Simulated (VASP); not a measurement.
# WS2 (P6_3/mmc) in VASP: notebook, part 2 of 2

VASP 6.6.1. Earlier steps stand in the parts before.

## 3. Relaxation of cell and atoms, PBEsol

This run uses another cell than the first one, of 18.99 Å³/atom.

File INCAR:

```
SYSTEM = WS2
PREC     = Accurate       ! precision mode
ENCUT    = 600            ! plane-wave cutoff, eV
EDIFF    = 1E-6           ! SCF threshold, eV
ISMEAR   = 0              ! smearing method
SIGMA    = 0.02           ! smearing width, eV
LREAL    = .FALSE.        ! projectors in reciprocal space
LASPH    = .TRUE.         ! aspherical terms in the spheres
NELM     = 100            ! most SCF steps
ALGO     = Normal         ! electronic algorithm
ISIF     = 3              ! what is computed and relaxed
LWAVE    = .FALSE.        ! write WAVECAR
LCHARG   = .FALSE.        ! write CHGCAR
GGA      = PS             ! functional
IBRION   = 2              ! ionic algorithm
NSW      = 100            ! ionic steps
EDIFFG   = -0.002         ! ionic threshold
```

File KPOINTS:

```
Automatic mesh
0
G
  12 12 2
  0 0 0
```

File POSCAR:

```
WS2
1.0
    3.1842228900      0.0000000000      0.0000000000
   -1.5921114500      2.7576179200      0.0000000000
    0.0000000000      0.0000000000     12.9782823600
W S
2 4
Direct
    0.3333333300      0.6666666700      0.2500000000
    0.6666666700      0.3333333300      0.7500000000
    0.3333333300      0.6666666700      0.6298049400
    0.6666666700      0.3333333300      0.1298049400
    0.3333333300      0.6666666700      0.8701950600
    0.6666666700      0.3333333300      0.3701950600
```

Potentials or basis: VASP PAW PBE potentials, release 64 (W_sv, S).

On the command line:

```sh
cat potpaw_PBE.64/W_sv/POTCAR potpaw_PBE.64/S/POTCAR > POTCAR
mpirun -np 1 vasp_std > vasp.out
```

OUTCAR:

```text
SYSTEM = WS2
   PREC = Accurate
   ENCUT = 600
   EDIFF = 1E-6
   ISMEAR = 0
   LREAL = .FALSE.
   LASPH = .TRUE.
   NELM = 100
   ISIF = 3
   GGA = PS
   IBRION = 2
   NSW = 100
   EDIFFG = -0.002

 ion  position               nearest neighbor table
   1  0.333  0.667  0.250-   4 2.41   6 2.41   4 2.41   6 2.41   4 2.41   6 2.41
   2  0.667  0.333  0.750-   3 2.41   5 2.41   3 2.41   5 2.41   3 2.41   5 2.41
   3  0.333  0.667  0.630-   2 2.41   2 2.41   2 2.41
   4  0.667  0.333  0.130-   1 2.41   1 2.41   1 2.41
   5  0.333  0.667  0.870-   2 2.41   2 2.41   2 2.41
   6  0.667  0.333  0.370-   1 2.41   1 2.41   1 2.41

  LATTYP: Found a hexagonal cell.
 ALAT       =     3.1842228900
 C/A-ratio  =     4.0758083866

  Lattice vectors:

 A1 = (   3.1842228900,   0.0000000000,   0.0000000000)
 A2 = (  -1.5921114500,   2.7576179200,   0.0000000000)
 A3 = (   0.0000000000,   0.0000000000,  12.9782823600)

Analysis of symmetry for initial positions (statically):
=====================================================================
 Subroutine PRICEL returns:
 Original cell was already a primitive cell.

 Routine SETGRP: Setting up the symmetry group for a
 hexagonal supercell.

 Subroutine GETGRP returns: Found 24 space group operations
 (whereof 12 operations were pure point group operations)
 out of a pool of 24 trial point group operations.

The static configuration has the point symmetry D_3d.
 The point group associated with its full space group is D_6h.

Analysis of symmetry for dynamics (positions and initial velocities):
=====================================================================
 Subroutine PRICEL returns:
 Original cell was already a primitive cell.

 Routine SETGRP: Setting up the symmetry group for a
 hexagonal supercell.

 Subroutine GETGRP returns: Found 24 space group operations
 (whereof 12 operations were pure point group operations)
 out of a pool of 24 trial point group operations.

[... 152 lines left out ...]

 Free energy of the ion-electron system (eV)
  ---------------------------------------------------
  ext. energy  EPLUGINS =         0.00000000
  ---------------------------------------------------
  free energy    TOTEN  =       -50.52501042 eV

  energy without entropy =      -50.52501042  energy(sigma->0) =      -50.52501042

------------------------ aborting loop because EDIFF is reached ----------------------------------------

  FORCE on cell =-STRESS in cart. coord.  units (eV):
  Direction    XX          YY          ZZ          XY          YZ          ZX
  --------------------------------------------------------------------------------------
  -------------------------------------------------------------------------------------
  Total       -2.5499817     -2.5499817     -0.8198617      0.0000000      0.0000000      0.0000000
  in kB      -35.8503067    -35.8503069    -11.5264725      0.0000001      0.0000000      0.0000000
  external PRESSURE =     -27.7423620 kB  Pullay stress =       0.0000000 kB
[... 101 lines left out ...]
  FREE ENERGIE OF THE ION-ELECTRON SYSTEM (eV)
  ---------------------------------------------------
  free  energy   TOTEN  =       -50.5473031846 eV

  energy  without entropy=      -50.5473031846  energy(sigma->0) =      -50.54730318

[... ionic steps 4 to 24 ...]

--------------------------------------- Ionic step       25  -------------------------------------------

 number of electron      52.0000000 magnetization

------------------------ aborting loop because EDIFF is reached ----------------------------------------
[... 75 lines left out ...]
--------------------------------------- Ionic step       27  -------------------------------------------

 number of electron      52.0000000 magnetization

 Free energy of the ion-electron system (eV)
  ---------------------------------------------------
  ext. energy  EPLUGINS =         0.00000000
  ---------------------------------------------------
  free energy    TOTEN  =       -50.55653872 eV

  energy without entropy =      -50.55653872  energy(sigma->0) =      -50.55653872

 E-fermi :   7.1554     XC(G=0): -10.9390

 val. band max:        6.9553098203   @ k =   0.0000   0.0000   0.0000
 cond. band min:       8.0704767836   @ k =   0.1667   0.1667   0.0000
 fundamental gap:      1.1151669633
 Fermi energy:         7.1553597247

 k-point     1 :       0.0000    0.0000    0.0000
  band No.  band energies     occupation
      1     -67.4654      2.00000
      2     -67.4654      2.00000
      3     -31.7422      2.00000
      4     -31.7422      2.00000
      5     -31.5488      2.00000
      6     -31.5488      2.00000
[... 805 lines left out ...]
     30       9.0970      0.00000
     31      10.2871      0.00000

 [... further k-points ...]

------------------------ aborting loop because EDIFF is reached ----------------------------------------

  FORCE on cell =-STRESS in cart. coord.  units (eV):
  Direction    XX          YY          ZZ          XY          YZ          ZX
  --------------------------------------------------------------------------------------
  -------------------------------------------------------------------------------------
  Total        0.0090922      0.0090922     -0.0088163     -0.0000000     -0.0000000      0.0000000
  in kB        0.1337622      0.1337622     -0.1297033     -0.0000000     -0.0000000      0.0000000
  external PRESSURE =       0.0459404 kB  Pullay stress =       0.0000000 kB
[... 21 lines left out ...]
  FREE ENERGIE OF THE ION-ELECTRON SYSTEM (eV)
  ---------------------------------------------------
  free  energy   TOTEN  =       -50.5565387237 eV

  energy  without entropy=      -50.5565387237  energy(sigma->0) =      -50.55653872

 reached required accuracy - stopping structural energy minimisation
```

OSZICAR:

```text
N       E                     dE             d eps       ncg     rms          rms(c)
DAV:   1     0.549434814125E+03    0.54943E+03   -0.31002E+04  2604   0.184E+03
DAV:   2    -0.153342088555E+02   -0.56477E+03   -0.55262E+03  2798   0.466E+02
DAV:   3    -0.521778813232E+02   -0.36844E+02   -0.36117E+02  2989   0.106E+02
[... 209 lines left out ...]
DAV:   1    -0.505565392703E+02    0.81360E-06   -0.84704E-06  2483   0.251E-02    0.822E-03
DAV:   2    -0.505565388193E+02    0.45099E-06   -0.15642E-06  1439   0.919E-03
  26 F= -.50556539E+02 E0= -.50556539E+02  d E =-.648138E-05
       N       E                     dE             d eps       ncg     rms          rms(c)
DAV:   1    -0.505565387808E+02    0.48947E-06   -0.22791E-06  1192   0.122E-02    0.363E-03
DAV:   2    -0.505565387237E+02    0.57074E-07   -0.39140E-07  1178   0.450E-03
  27 F= -.50556539E+02 E0= -.50556539E+02  d E =-.638582E-05
```

CONTCAR:

```text
WS2
   1.00000000000000
     3.1468835520445544    0.0000000000677340    0.0000000000000000
    -1.5734417809049861    2.7252811045269119   -0.0000000000000000
    -0.0000000000000000    0.0000000000000000   12.6985690270275651
  W               S
     2     4
Direct
     0.3333333300000021    0.6666666699999979    0.2500000000000000
     0.6666666699999979    0.3333333300000021    0.7500000000000000
     0.3333333300000021    0.6666666699999979    0.6264905576752146
     0.6666666699999979    0.3333333300000021    0.1264905576752148
     0.3333333300000021    0.6666666699999979    0.8735094423247854
     0.6666666699999979    0.3333333300000021    0.3735094423247851

  0.00000000E+00  0.00000000E+00  0.00000000E+00
  0.00000000E+00  0.00000000E+00  0.00000000E+00
  0.00000000E+00  0.00000000E+00  0.00000000E+00
  0.00000000E+00  0.00000000E+00  0.00000000E+00
  0.00000000E+00  0.00000000E+00  0.00000000E+00
  0.00000000E+00  0.00000000E+00  0.00000000E+00
```

It took 20 min on 1 thread of Intel Xeon 6975P-C (Granite Rapids), shared host; peak memory 0.35 GiB.

Results:

```
Free energy                           : -50.5565 eV
Relaxed volume                        : 18.15 Å³/atom
Relaxed cell                          : a = 3.147 Å, b = 3.147 Å, c = 12.699 Å, α = 90.00°, β = 90.00°, γ = 120.00°
Space group after relaxing (to 0.1 Å) : P6_3/mmc (No. 194)
Energy gained by relaxing             : 5.3 meV/atom
Ionic steps                           : 27
Pressure after relaxing               : 0.0 GPa
Band gap on the k mesh                : 1.12 eV (least direct gap 1.87 eV)
```

Step by step:
| step | energy change (eV) | largest force (eV/Å) | pressure (GPa) | volume (Å³) |
| --- | --- | --- | --- | --- |
| 1 | 0.0000 | 0.0929 | -2.77 | 113.96 |
| 2 | 0.0334 | 0.7215 | 5.55 | 108.61 |
| 3 | -0.0223 | 0.2104 | 0.23 | 111.85 |
| 4 | -0.0276 | 0.0527 | -0.18 | 111.47 |
| 5 | -0.0285 | 0.0191 | -0.07 | 111.58 |
| 6 | -0.0286 | 0.0244 | -0.02 | 111.47 |
| 7 | -0.0289 | 0.0444 | 0.21 | 111.14 |
| 8 | -0.0288 | 0.0830 | 0.62 | 110.49 |
| 9 | -0.0289 | 0.0600 | 0.37 | 110.88 |
| 10 | -0.0290 | 0.0590 | 0.35 | 110.87 |
| 11 | -0.0290 | 0.0581 | 0.36 | 110.84 |
| 12 | -0.0291 | 0.0547 | 0.35 | 110.79 |
| 13 | -0.0294 | 0.0495 | 0.32 | 110.67 |
| 14 | -0.0298 | 0.0383 | 0.30 | 110.45 |
| 15 | -0.0304 | 0.0160 | 0.23 | 110.00 |
| 16 | -0.0309 | 0.0271 | 0.10 | 109.10 |
| 17 | -0.0313 | 0.0202 | 0.06 | 109.03 |
| 18 | -0.0315 | 0.0075 | -0.05 | 108.91 |
| 19 | -0.0315 | 0.0077 | -0.04 | 108.92 |
| 20 | -0.0315 | 0.0144 | 0.00 | 108.98 |
| 21 | -0.0315 | 0.0093 | -0.03 | 108.93 |
| 22 | -0.0315 | 0.0084 | -0.04 | 108.92 |
| 23 | -0.0315 | 0.0021 | 0.01 | 108.89 |
| 24 | -0.0315 | 0.0003 | 0.03 | 108.90 |
| 25 | -0.0315 | 0.0015 | 0.02 | 108.90 |
| 26 | -0.0315 | 0.0030 | 0.01 | 108.91 |
| 27 | -0.0315 | 0.0017 | 0.00 | 108.90 |

Final structure:
```yaml
crystal:
  lattice:
    - [3.14688, 0.00000, 0.00000]
    - [-1.57344, 2.72528, 0.00000]
    - [0.00000, 0.00000, 12.69857]
  atoms:
    - { symbol: W, position: [0.33333, 0.66667, 0.25000] }
    - { symbol: W, position: [0.66667, 0.33333, 0.75000] }
    - { symbol: S, position: [0.33333, 0.66667, 0.62649] }
    - { symbol: S, position: [0.66667, 0.33333, 0.12649] }
    - { symbol: S, position: [0.33333, 0.66667, 0.87351] }
    - { symbol: S, position: [0.66667, 0.33333, 0.37351] }
```

Levels at points of the mesh, in eV from the valence-band top:
```csv
k point,band 22,band 23,band 24,band 25,band 26,band 27,band 28,band 29,band 30,band 31
"(0.00, 0.00, 0.00)",-2.06,-2.06,-1.64,-1.12,0.00,2.46,2.46,2.47,2.47,2.57
"(0.50, 0.00, 0.00)",-2.67,-1.78,-1.64,-1.57,-1.44,2.47,2.51,2.75,3.03,3.25
"(0.00, 0.00, 0.50)",-2.08,-2.08,-2.08,-0.33,-0.33,2.46,2.46,2.46,2.46,2.64
"(0.50, 0.00, 0.50)",-2.75,-1.71,-1.71,-1.50,-1.50,2.49,2.49,2.91,2.91,3.53
```

Caveat: the PAW data sets were made with another functional, which shifts forces and pressure a little; spin-orbit coupling is left out, which moves the levels of the heavy elements; this functional lacks dispersion, which binds the layers, so the pressure and a relaxed spacing across them are unreliable.
